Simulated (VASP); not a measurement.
# Hg (Fd-3m) in VASP: single point with LDA

Aim: the single point of Hg with LDA.

Program: VASP 6.6.1. These are calculated values, not measurements. Logs are shortened: lines on timing, memory, paths and dates and some standing lists are left out, and cuts for length are marked.

## 1. The cell of the first run

The structure is cubic, space group Fd-3m (No. 227). The conventional cell has a = 6.355 Å, b = 6.355 Å, c = 6.355 Å, α = 90.00°, β = 90.00°, γ = 90.00°. Within 3.6 Å of Hg (site symmetry -43m) lie 4 Hg at 2.75 Å.

## 2. Single point, LDA, non-collinear spin, zero start, spin-orbit coupling

File INCAR:

```
PREC = Accurate
ENCUT = 520
EDIFF = 1E-6
ISMEAR = -1
SIGMA = 0.05
LREAL = False
LASPH = True
NELM = 150
ALGO = Normal
ISIF = 2
LWAVE = False
LCHARG = True
MAGMOM = 0 0 0 0 0 0
LORBIT = 11
LSORBIT = True
GGA_COMPAT = False
LORBMOM = True
LVHAR = True
NBANDS = 36
```

File KPOINTS:

```
Automatic mesh
0
Gamma
  12 12 12
```

File POSCAR:

```
Hg
1.0
    0.0000000000      3.1777169821      3.1777169821
    3.1777169821      0.0000000000      3.1777169821
    3.1777169821      3.1777169821      0.0000000000
Hg
2
Direct
   -0.1250000000     -0.1250000000     -0.1250000000
    0.1250000000      0.1250000000      0.1250000000
```

Potentials or basis: VASP PAW LDA potentials, release 64 (Hg).

The run is started by

```bash
cat potpaw_LDA.64/Hg/POTCAR > POTCAR
mpirun -np 1 vasp_ncl > vasp.out
```

OUTCAR:

```text
PREC = Accurate
   ENCUT = 520
   EDIFF = 1E-6
   ISMEAR = -1
   LREAL = False
   LASPH = True
   NELM = 150
   ISIF = 2
   LORBIT = 11
   LSORBIT = True

 ion  position               nearest neighbor table
   1  0.875  0.875  0.875-   2 2.75   2 2.75   2 2.75   2 2.75
   2  0.125  0.125  0.125-   1 2.75   1 2.75   1 2.75   1 2.75

  LATTYP: Found a face centered cubic cell.
 ALAT       =     6.3554339642

  Lattice vectors:

 A1 = (   0.0000000000,   3.1777169821,   3.1777169821)
 A2 = (   3.1777169821,   0.0000000000,   3.1777169821)
 A3 = (   3.1777169821,   3.1777169821,   0.0000000000)

Analysis of symmetry for initial positions (statically):
=====================================================================
 Subroutine PRICEL returns:
 Original cell was already a primitive cell.

 Routine SETGRP: Setting up the symmetry group for a
 face centered cubic supercell.

 Subroutine GETGRP returns: Found 48 space group operations
 (whereof 12 operations were pure point group operations)
 out of a pool of 48 trial point group operations.

The static configuration has the point symmetry D_3d.
 The point group associated with its full space group is O_h .

Analysis of symmetry for dynamics (positions and initial velocities):
=====================================================================
 Subroutine PRICEL returns:
 Original cell was already a primitive cell.

 Routine SETGRP: Setting up the symmetry group for a
 face centered cubic supercell.

 Subroutine GETGRP returns: Found 48 space group operations
 (whereof 12 operations were pure point group operations)
 out of a pool of 48 trial point group operations.

The dynamic configuration has the point symmetry D_3d.
 The point group associated with its full space group is O_h .

Analysis of structural, dynamic, and magnetic symmetry:
=====================================================================
 Subroutine PRICEL returns:
 Original cell was already a primitive cell.

 Routine SETGRP: Setting up the symmetry group for a
 face centered cubic supercell.

 Subroutine GETGRP returns: Found 48 space group operations
 (whereof 12 operations were pure point group operations)
 out of a pool of 48 trial point group operations.

The overall configuration has the point symmetry D_3d.
 The point group associated with its full space group is O_h .

 Subroutine INISYM returns: Found 48 space group operations
 (whereof 12 operations are pure point group operations),
 and found     1 'primitive' translations

----------------------------------------------------------------------------------------

                                     Primitive cell

  volume of cell :      64.1764

  direct lattice vectors                    reciprocal lattice vectors
     0.000000000  3.177716982  3.177716982    -0.157345668  0.157345668  0.157345668
     3.177716982  0.000000000  3.177716982     0.157345668 -0.157345668  0.157345668
     3.177716982  3.177716982  0.000000000     0.157345668  0.157345668 -0.157345668

  length of vectors
     4.493970453  4.493970453  4.493970453     0.272530691  0.272530691  0.272530691

  position of ions in fractional coordinates (direct lattice)
     0.875000000  0.875000000  0.875000000
     0.125000000  0.125000000  0.125000000

  ion indices of the primitive-cell ions
   primitive index   ion index
                 1           1
                 2           2

----------------------------------------------------------------------------------------

 KPOINTS: Automatic mesh

Automatic generation of k-mesh.
 Grid dimensions read from file:
 generate k-points for:   12   12   12

 Generating k-lattice:

  Cartesian coordinates                     Fractional coordinates (reciprocal lattice)
    -0.013112139  0.013112139  0.013112139     0.083333333  0.000000000  0.000000000
     0.013112139 -0.013112139  0.013112139     0.000000000  0.083333333  0.000000000
     0.013112139  0.013112139 -0.013112139     0.000000000  0.000000000  0.083333333

  Length of vectors
     0.022710891  0.022710891  0.022710891

  Shift w.r.t. Gamma in fractional coordinates (k-lattice)
     0.000000000  0.000000000  0.000000000

 Subroutine IBZKPT returns following result:
 ===========================================

 Found     72 irreducible k-points:

 Following reciprocal coordinates:
            Coordinates               Weight
  0.000000  0.000000  0.000000      1.000000
  0.083333  0.000000  0.000000      8.000000
  0.166667  0.000000  0.000000      8.000000
  0.250000  0.000000  0.000000      8.000000
  0.333333  0.000000  0.000000      8.000000
[... 43 lines left out ...]
   NFREE  =      0    steps in history (QN), initial steepest desc. (CG)
   ISIF   =      2    stress and relaxation
   ISYM   =      2    0-nonsym 1-usesym 2-fastsym
   POTIM  = 0.5000    time-step for ionic-motion
   TEBEG  =    0.0;   TEEND  =   0.0 temperature during run
   PSTRESS=    0.0 pullay stress
   NELECT =      24.0000    total number of electrons
   NUPDOWN=      -1.0000    fix difference up-down
   EMIN   =  10.00;   EMAX   =-10.00  energy-range for DOS
   EFERMI =   0.00;   METHOD = LEGACY
   ISMEAR =    -1;   SIGMA  =   0.05  broadening in eV -4-tet -1-fermi 0-gaus
   EFERMI_NEDOS =   21; number of points for ismear=-14 and -15
   IALGO  =     38    algorithm
   IMIX   =      4    mixing-type and parameters
     AMIX     =   0.40;   BMIX     =  1.00
     AMIX_MAG =   1.60;   BMIX_MAG =  1.00
  volume/ion in A,a.u.               =      32.09       216.54
  Fermi-wavevector in a.u.,A,eV,Ry     =   1.179469  2.228874 18.927720  1.391148
  Thomas-Fermi vector in A             =   2.315780
   LORBIT       =     11    0 simple, 1 ext, 2 COOP (PROOUT), +10 PAW based schemes
   GGA     = CA    functional components
   LHFCALC =     F    Hartree Fock is set to
   AEXX    =    0.0000 exact exchange contribution
   IVDW    =     0    specifies the selected vdW correction
   LEPSILON=     F    determine dielectric tensor
   LRPA    =     F    only Hartree local field effects (RPA)
  energy-cutoff  :      520.00
  volume of cell :       64.18
 maximum number of plane-waves:      3518
 NGX is ok and might be reduce to    36

 number of electron      24.0000000 magnetization       0.0000000      0.0000000      0.0000000

 number of electron      23.9999997 magnetization       0.0000000     -0.0000000      0.0000000

 number of electron      23.9999997 magnetization      -0.0000000     -0.0000000      0.0000000

 Free energy of the ion-electron system (eV)
  ---------------------------------------------------
  ext. energy  EPLUGINS =         0.00000000
  ---------------------------------------------------
  free energy    TOTEN  =        -1.93062320 eV

  energy without entropy =       -1.92121809  energy(sigma->0) =       -1.92592065

 E-fermi :   0.9083     XC(G=0):  -9.3379

 val. band max:        0.9009809673   @ k =  -0.3333   0.3333   0.1667
 cond. band min:       0.9334585096   @ k =  -0.3333   0.2500   0.0000
 fundamental gap:      0.0324775422
 Fermi energy:         0.9083061712

 k-point     1 :       0.0000    0.0000    0.0000
  band No.  band energies     occupation
      1      -7.7407      1.00000
      2      -7.7407      1.00000
      3      -7.7407      1.00000
      4      -7.7407      1.00000
      5      -7.5283      1.00000
      6      -7.5283      1.00000
[... 925 lines left out ...]
     35      11.0361      0.00000
     36      11.0361      0.00000

 [... further k-points ...]

------------------------ aborting loop because EDIFF is reached ----------------------------------------

  FORCE on cell =-STRESS in cart. coord.  units (eV):
  Direction    XX          YY          ZZ          XY          YZ          ZX
  --------------------------------------------------------------------------------------
  -------------------------------------------------------------------------------------
  Total        0.3547739      0.3547739      0.3547739     -0.0000000      0.0000000      0.0000000
  in kB        8.8570002      8.8570002      8.8570002     -0.0000000      0.0000000      0.0000000
  external PRESSURE =       8.8570002 kB  Pullay stress =       0.0000000 kB

 VOLUME and BASIS-vectors are now :
 -----------------------------------------------------------------------------
  energy-cutoff  :      520.00
  volume of cell :       64.18
      direct lattice vectors                 reciprocal lattice vectors
     0.000000000  3.177716982  3.177716982    -0.157345668  0.157345668  0.157345668
     3.177716982  0.000000000  3.177716982     0.157345668 -0.157345668  0.157345668
     3.177716982  3.177716982  0.000000000     0.157345668  0.157345668 -0.157345668

 POSITION                                       TOTAL-FORCE (eV/Angst)
 -----------------------------------------------------------------------------------
      5.56100      5.56100      5.56100         0.000000      0.000000      0.000000
      0.79443      0.79443      0.79443        -0.000000     -0.000000     -0.000000
 -----------------------------------------------------------------------------------
    total drift:                               -0.000000      0.000000      0.000000

  FREE ENERGIE OF THE ION-ELECTRON SYSTEM (eV)
  ---------------------------------------------------
  free  energy   TOTEN  =        -1.9306232027 eV

  energy  without entropy=       -1.9212180930  energy(sigma->0) =       -1.92592065

 orbital moment (x)

 # of ion     p       d       tot
 ----------------------------------------
  1        -0.000   0.000   0.000
  2         0.000   0.000   0.000
 ----------------------------------------
            0.000   0.000   0.000

 orbital moment (y)

 # of ion     p       d       tot
 ----------------------------------------
  1         0.000  -0.000  -0.000
  2         0.000  -0.000  -0.000
 ----------------------------------------
            0.000  -0.000  -0.000

 orbital moment (z)

 # of ion     p       d       tot
 ----------------------------------------
  1        -0.000   0.000  -0.000
  2         0.000   0.000   0.000
 ----------------------------------------
            0.000   0.000   0.000

 Spin-Orbit-Coupling matrix elements

 Ion:    1  E_soc:     -0.5762064
 l=   1
     0.0000000    -0.0246485    -0.0246485
    -0.0246485     0.0000000    -0.0246485
    -0.0246485    -0.0246485     0.0000000
 l=   2
     0.0000000    -0.0148405     0.0000000    -0.0148405    -0.0565454
    -0.0148405     0.0000000    -0.0424090    -0.0148405    -0.0141363
     0.0000000    -0.0424090     0.0000000    -0.0424090     0.0000000
    -0.0148405    -0.0148405    -0.0424090     0.0000000    -0.0141363
    -0.0565454    -0.0141363     0.0000000    -0.0141363     0.0000000
 l=   3
     0.0000000     0.0000000     0.0000000     0.0000000     0.0000000     0.0000000     0.0000000
     0.0000000     0.0000000     0.0000000     0.0000000     0.0000000     0.0000000     0.0000000
     0.0000000     0.0000000     0.0000000     0.0000000     0.0000000     0.0000000     0.0000000
     0.0000000     0.0000000     0.0000000     0.0000000     0.0000000     0.0000000     0.0000000
     0.0000000     0.0000000     0.0000000     0.0000000     0.0000000     0.0000000     0.0000000
     0.0000000     0.0000000     0.0000000     0.0000000     0.0000000     0.0000000     0.0000000
     0.0000000     0.0000000     0.0000000     0.0000000     0.0000000     0.0000000     0.0000000

 Ion:    2  E_soc:     -0.5762064
 l=   1
     0.0000000    -0.0246485    -0.0246485
    -0.0246485     0.0000000    -0.0246485
    -0.0246485    -0.0246485     0.0000000
 l=   2
     0.0000000    -0.0148405     0.0000000    -0.0148405    -0.0565454
    -0.0148405     0.0000000    -0.0424090    -0.0148405    -0.0141363
     0.0000000    -0.0424090     0.0000000    -0.0424090     0.0000000
    -0.0148405    -0.0148405    -0.0424090     0.0000000    -0.0141363
    -0.0565454    -0.0141363     0.0000000    -0.0141363     0.0000000
 l=   3
     0.0000000     0.0000000     0.0000000     0.0000000     0.0000000     0.0000000     0.0000000
     0.0000000     0.0000000     0.0000000     0.0000000     0.0000000     0.0000000     0.0000000
     0.0000000     0.0000000     0.0000000     0.0000000     0.0000000     0.0000000     0.0000000
     0.0000000     0.0000000     0.0000000     0.0000000     0.0000000     0.0000000     0.0000000
     0.0000000     0.0000000     0.0000000     0.0000000     0.0000000     0.0000000     0.0000000
     0.0000000     0.0000000     0.0000000     0.0000000     0.0000000     0.0000000     0.0000000
     0.0000000     0.0000000     0.0000000     0.0000000     0.0000000     0.0000000     0.0000000

 total charge

# of ion       s       p       d       tot
------------------------------------------
    1        0.912   0.298   9.328  10.538
    2        0.912   0.298   9.328  10.538
--------------------------------------------------
tot          1.824   0.596  18.656  21.075

 magnetization (x)

# of ion       s       p       d       tot
------------------------------------------
    1        0.000   0.000  -0.000   0.000
    2        0.000   0.000  -0.000   0.000
--------------------------------------------------
tot          0.000   0.000  -0.000   0.000

 magnetization (y)

# of ion       s       p       d       tot
------------------------------------------
    1        0.000   0.000   0.000   0.000
    2        0.000  -0.000   0.000   0.000
--------------------------------------------------
tot          0.000   0.000   0.000   0.000

 magnetization (z)

# of ion       s       p       d       tot
------------------------------------------
    1        0.000   0.000  -0.000  -0.000
    2       -0.000   0.000  -0.000  -0.000
--------------------------------------------------
tot         -0.000   0.000  -0.000  -0.000
```

Run time: 8.6 min. Hardware: 1 thread of Intel Xeon 8259CL, shared host; peak memory 0.42 GiB.

Results:

- Free energy: -1.9306 eV
- Pressure: 0.9 GPa
- Net moment: 0.00 μB per cell
- Valence electrons inside the program's atomic spheres: Hg 10.54

Moments on the atoms (μB; x, y, z):
```
Hg  0.00 0.00 0.00
Hg  0.00 0.00 0.00
```
